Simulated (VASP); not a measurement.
# GaP (Imm2) in VASP: single point with r2SCAN

Aim: the single point of GaP with r2SCAN.

Program: VASP 6.6.1. These are calculated values, not measurements. Logs are shortened: lines on timing, memory, paths and dates and some standing lists are left out, and cuts for length are marked.

## 1. The cell of the first run

The structure is orthorhombic, space group Imm2 (No. 44). The conventional cell has a = 3.816 Å, b = 3.876 Å, c = 5.397 Å, α = 90.00°, β = 90.00°, γ = 90.00°. Ga (site symmetry mm2) has 4 P at 2.34 to 2.35 Å within 3.1 Å. Within 3.1 Å of P (site symmetry mm2) lie 4 Ga at 2.34 to 2.35 Å.

## 2. Single point, r2SCAN, non-collinear spin, zero start, spin-orbit coupling

The input, POSCAR:

```
GaP
1.0
    0.0210262430      2.7195499736      2.6985237307
    2.7195499736      0.0210262430      2.6985237307
    2.7405762166      2.7405762166      0.0000000000
Ga P
1 1
Direct
    0.0010928089      0.0010928089     -0.0010928089
    0.2489071911      0.2489071911      0.2510928089
```

The input, INCAR.step1:

```
SYSTEM = GaP
PREC = Accurate
ENCUT = 550
ISMEAR = 0
SIGMA = 0.01
LREAL = .False.
LASPH = .True.
NELM = 200
MAGMOM = 0 0 0 0 0 0
LSORBIT = .True.
GGA_COMPAT = .False.
NBANDS = 30
GGA = PE
ALGO = Normal
EDIFF = 1E-5
LWAVE = .True.
LCHARG = .False.
```

The input, INCAR.step2:

```
SYSTEM = GaP
PREC = Accurate
ENCUT = 550
EDIFF = 1E-6
ISMEAR = 0
SIGMA = 0.01
LREAL = .False.
LASPH = .True.
NELM = 200
ALGO = Normal
ISIF = 2
LWAVE = .False.
LCHARG = .False.
MAGMOM = 0 0 0 0 0 0
LORBIT = 11
LSORBIT = .True.
GGA_COMPAT = .False.
LORBMOM = .True.
METAGGA = R2SCAN
LMIXTAU = .True.
NBANDS = 30
ISTART = 1
```

The input, KPOINTS:

```
regular mesh
0
Gamma
  8 8 8
  0 0 0
```

Potentials or basis: VASP PAW PBE potentials, release 64 (Ga_d, P).

The run is started by

```
cat potpaw_PBE.64/Ga_d/POTCAR potpaw_PBE.64/P/POTCAR > POTCAR
cp INCAR.step1 INCAR
mpirun -np 1 vasp_ncl > vasp.out
cp INCAR.step2 INCAR
mpirun -np 1 vasp_ncl > vasp.out
```

OUTCAR:

```text
SYSTEM = GaP
   PREC = Accurate
   ENCUT = 550
   EDIFF = 1E-6
   ISMEAR = 0
   LREAL = .False.
   LASPH = .True.
   NELM = 200
   ISIF = 2
   LORBIT = 11
   LSORBIT = .True.
   METAGGA = R2SCAN
   ISTART = 1

 ion  position               nearest neighbor table
   1  0.001  0.001  0.999-   2 2.34   2 2.34   2 2.35   2 2.35
   2  0.249  0.249  0.251-   1 2.34   1 2.34   1 2.35   1 2.35

  LATTYP: Found a body centered orthorhombic cell.
 ALAT       =     3.8162888582
 B/A-ratio  =     1.0155835154
 C/A-ratio  =     1.4142135624

  Lattice vectors:

 A1 = (   2.7195499736,   0.0210262430,  -2.6985237307)
 A2 = (  -2.7195499736,  -0.0210262430,  -2.6985237307)
 A3 = (   0.0210262430,   2.7195499736,   2.6985237307)

Analysis of symmetry for initial positions (statically):
=====================================================================
 Subroutine PRICEL returns:
 Original cell was already a primitive cell.

 Routine SETGRP: Setting up the symmetry group for a
 body centered orthorhombic supercell.

 Subroutine GETGRP returns: Found  4 space group operations
 (whereof  4 operations were pure point group operations)
 out of a pool of  8 trial point group operations.

The static configuration has the point symmetry C_2v.

Analysis of symmetry for dynamics (positions and initial velocities):
=====================================================================
 Subroutine PRICEL returns:
 Original cell was already a primitive cell.

 Routine SETGRP: Setting up the symmetry group for a
 body centered orthorhombic supercell.

 Subroutine GETGRP returns: Found  4 space group operations
 (whereof  4 operations were pure point group operations)
 out of a pool of  8 trial point group operations.

The dynamic configuration has the point symmetry C_2v.

Analysis of structural, dynamic, and magnetic symmetry:
=====================================================================
 Subroutine PRICEL returns:
 Original cell was already a primitive cell.

 Routine SETGRP: Setting up the symmetry group for a
 body centered orthorhombic supercell.

 Subroutine GETGRP returns: Found  4 space group operations
 (whereof  4 operations were pure point group operations)
 out of a pool of  8 trial point group operations.

The overall configuration has the point symmetry C_2v.

 Subroutine INISYM returns: Found  4 space group operations
 (whereof  4 operations are pure point group operations),
 and found     1 'primitive' translations

----------------------------------------------------------------------------------------

                                     Primitive cell

  volume of cell :      39.9139

  direct lattice vectors                    reciprocal lattice vectors
     0.021026243  2.719549974  2.698523731    -0.185286494  0.185286494  0.185286494
     2.719549974  0.021026243  2.698523731     0.185286494 -0.185286494  0.185286494
     2.740576217  2.740576217  0.000000000     0.182443384  0.182443384 -0.185286494

  length of vectors
     3.831243204  3.831243204  3.875760054     0.320925621  0.320925621  0.317651164

  position of ions in fractional coordinates (direct lattice)
     0.001092809  0.001092809  0.998907191
     0.248907191  0.248907191  0.251092809

  ion indices of the primitive-cell ions
   primitive index   ion index
                 1           1
                 2           2

----------------------------------------------------------------------------------------

 KPOINTS: regular mesh

Automatic generation of k-mesh.
 Grid dimensions read from file:
 generate k-points for:    8    8    8

 Generating k-lattice:

  Cartesian coordinates                     Fractional coordinates (reciprocal lattice)
    -0.023160812  0.023160812  0.023160812     0.125000000  0.000000000  0.000000000
     0.023160812 -0.023160812  0.023160812     0.000000000  0.125000000  0.000000000
[... 101 lines left out ...]

 number of electron      17.9999991 magnetization      -0.0000000      0.0000000     -0.0000000

 Free energy of the ion-electron system (eV)
  ---------------------------------------------------
  ext. energy  EPLUGINS =         0.00000000
  ---------------------------------------------------
  free energy    TOTEN  =       -21.46424826 eV

  energy without entropy =      -21.46424826  energy(sigma->0) =      -21.46424826

 E-fermi :   4.7742     XC(G=0): -10.6181

 val. band max:        4.6759733378   @ k =   0.0000   0.0000   0.0000
 cond. band min:       6.3842165618   @ k =   0.5000   0.5000   0.0000
 fundamental gap:      1.7082432239
 Fermi energy:         4.7741608184

 k-point     1 :       0.0000    0.0000    0.0000
  band No.  band energies     occupation
      1     -10.6394      1.00000
      2     -10.6394      1.00000
      3     -10.6378      1.00000
      4     -10.6378      1.00000
      5     -10.2232      1.00000
      6     -10.2232      1.00000
[... 781 lines left out ...]
     29      16.6651      0.00000
     30      16.6696      0.00000

 [... further k-points ...]

------------------------ aborting loop because EDIFF is reached ----------------------------------------

  FORCE on cell =-STRESS in cart. coord.  units (eV):
  Direction    XX          YY          ZZ          XY          YZ          ZX
  --------------------------------------------------------------------------------------
  -------------------------------------------------------------------------------------
  Total        0.2446958      0.2446958      0.3943411     -0.2884827      0.0000000      0.0000000
  in kB        9.8222889      9.8222889     15.8291763    -11.5799308      0.0000000      0.0000000
  external PRESSURE =      11.8245847 kB  Pullay stress =       0.0000000 kB

 VOLUME and BASIS-vectors are now :
 -----------------------------------------------------------------------------
  energy-cutoff  :      550.00
  volume of cell :       39.91
      direct lattice vectors                 reciprocal lattice vectors
     0.021026243  2.719549974  2.698523731    -0.185286494  0.185286494  0.185286494
     2.719549974  0.021026243  2.698523731     0.185286494 -0.185286494  0.185286494
     2.740576217  2.740576217  0.000000000     0.182443384  0.182443384 -0.185286494

 POSITION                                       TOTAL-FORCE (eV/Angst)
 -----------------------------------------------------------------------------------
      2.74058      2.74058      0.00590         0.000000      0.000000     -0.003854
      1.37029      1.37029      1.34336        -0.000000     -0.000000      0.003854
 -----------------------------------------------------------------------------------
    total drift:                               -0.000002     -0.000002     -0.004741

  FREE ENERGIE OF THE ION-ELECTRON SYSTEM (eV)
  ---------------------------------------------------
  free  energy   TOTEN  =       -21.4642482639 eV

  energy  without entropy=      -21.4642482639  energy(sigma->0) =      -21.46424826

 orbital moment (x)

 # of ion     p       d       tot
 ----------------------------------------
  1         0.000   0.000   0.000
  2         0.000   0.000   0.000
 ----------------------------------------
            0.000   0.000   0.000

 orbital moment (y)

 # of ion     p       d       tot
 ----------------------------------------
  1         0.000   0.000   0.000
  2         0.000   0.000   0.000
 ----------------------------------------
            0.000   0.000   0.000

 orbital moment (z)

 # of ion     p       d       tot
 ----------------------------------------
  1         0.000   0.000   0.000
  2         0.000   0.000   0.000
 ----------------------------------------
            0.000   0.000   0.000

 Spin-Orbit-Coupling matrix elements

 Ion:    1  E_soc:     -0.0113266
 l=   1
     0.0000000    -0.0010594    -0.0010599
    -0.0010594     0.0000000    -0.0010594
    -0.0010599    -0.0010594     0.0000000
 l=   2
     0.0000000    -0.0001690     0.0000000    -0.0001690    -0.0006592
    -0.0001690     0.0000000    -0.0004944    -0.0001689    -0.0001648
     0.0000000    -0.0004944     0.0000000    -0.0004944     0.0000000
    -0.0001690    -0.0001689    -0.0004944     0.0000000    -0.0001648
    -0.0006592    -0.0001648     0.0000000    -0.0001648     0.0000000
 l=   3
     0.0000000     0.0000000     0.0000000     0.0000000     0.0000000     0.0000000     0.0000000
     0.0000000     0.0000000     0.0000000     0.0000000     0.0000000     0.0000000     0.0000000
     0.0000000     0.0000000     0.0000000     0.0000000     0.0000000     0.0000000     0.0000000
     0.0000000     0.0000000     0.0000000     0.0000000     0.0000000     0.0000000     0.0000000
     0.0000000     0.0000000     0.0000000     0.0000000     0.0000000     0.0000000     0.0000000
     0.0000000     0.0000000     0.0000000     0.0000000     0.0000000     0.0000000     0.0000000
     0.0000000     0.0000000     0.0000000     0.0000000     0.0000000     0.0000000     0.0000000

 Ion:    2  E_soc:     -0.0008320
 l=   1
     0.0000000    -0.0001389    -0.0001383
    -0.0001389     0.0000000    -0.0001389
    -0.0001383    -0.0001389     0.0000000
 l=   2
     0.0000000     0.0000000     0.0000000     0.0000000     0.0000000
     0.0000000     0.0000000     0.0000000     0.0000000     0.0000000
     0.0000000     0.0000000     0.0000000     0.0000000     0.0000000
     0.0000000     0.0000000     0.0000000     0.0000000     0.0000000
     0.0000000     0.0000000     0.0000000     0.0000000     0.0000000
 l=   3
     0.0000000     0.0000000     0.0000000     0.0000000     0.0000000     0.0000000     0.0000000
     0.0000000     0.0000000     0.0000000     0.0000000     0.0000000     0.0000000     0.0000000
     0.0000000     0.0000000     0.0000000     0.0000000     0.0000000     0.0000000     0.0000000
     0.0000000     0.0000000     0.0000000     0.0000000     0.0000000     0.0000000     0.0000000
     0.0000000     0.0000000     0.0000000     0.0000000     0.0000000     0.0000000     0.0000000
     0.0000000     0.0000000     0.0000000     0.0000000     0.0000000     0.0000000     0.0000000
     0.0000000     0.0000000     0.0000000     0.0000000     0.0000000     0.0000000     0.0000000

 total charge

# of ion       s       p       d       tot
------------------------------------------
    1        0.833   0.863  10.021  11.716
    2        1.008   1.550   0.000   2.558
--------------------------------------------------
tot          1.841   2.413  10.021  14.275

 magnetization (x)

# of ion       s       p       d       tot
------------------------------------------
    1        0.000  -0.000   0.000  -0.000
    2        0.000   0.000   0.000   0.000
--------------------------------------------------
tot          0.000  -0.000   0.000  -0.000

 magnetization (y)

# of ion       s       p       d       tot
------------------------------------------
    1        0.000   0.000   0.000   0.000
    2        0.000   0.000   0.000   0.000
--------------------------------------------------
tot          0.000   0.000   0.000   0.000

 magnetization (z)

# of ion       s       p       d       tot
------------------------------------------
    1        0.000   0.000   0.000   0.000
    2        0.000   0.000   0.000   0.000
--------------------------------------------------
tot          0.000   0.000   0.000   0.000
```

It took 29 min on 1 thread of AMD EPYC 9R45 (Zen 5), shared host; peak memory 0.5 GiB.

Results:

```yaml
Free_energy: -21.4642 eV
Pressure: 1.2 GPa
Largest_force: 0.004 eV/Å
Net_moment: 0.00 μB per cell
Valence_electrons_inside_the_program's_atomic_spheres: Ga 11.72; P 2.56
```

Forces on the atoms (eV/Å):
```
Ga   0.000  0.000 -0.004
P    0.000  0.000  0.004
```

Stress tensor (GPa, compression positive):
```
 0.98 -1.16  0.00
-1.16  0.98  0.00
 0.00  0.00  1.58
```

Moments on the atoms (μB; x, y, z):
```
Ga  0.00 0.00 0.00
P   0.00 0.00 0.00
```

Caveat: the PAW data sets were made with another functional, which shifts forces and pressure a little.
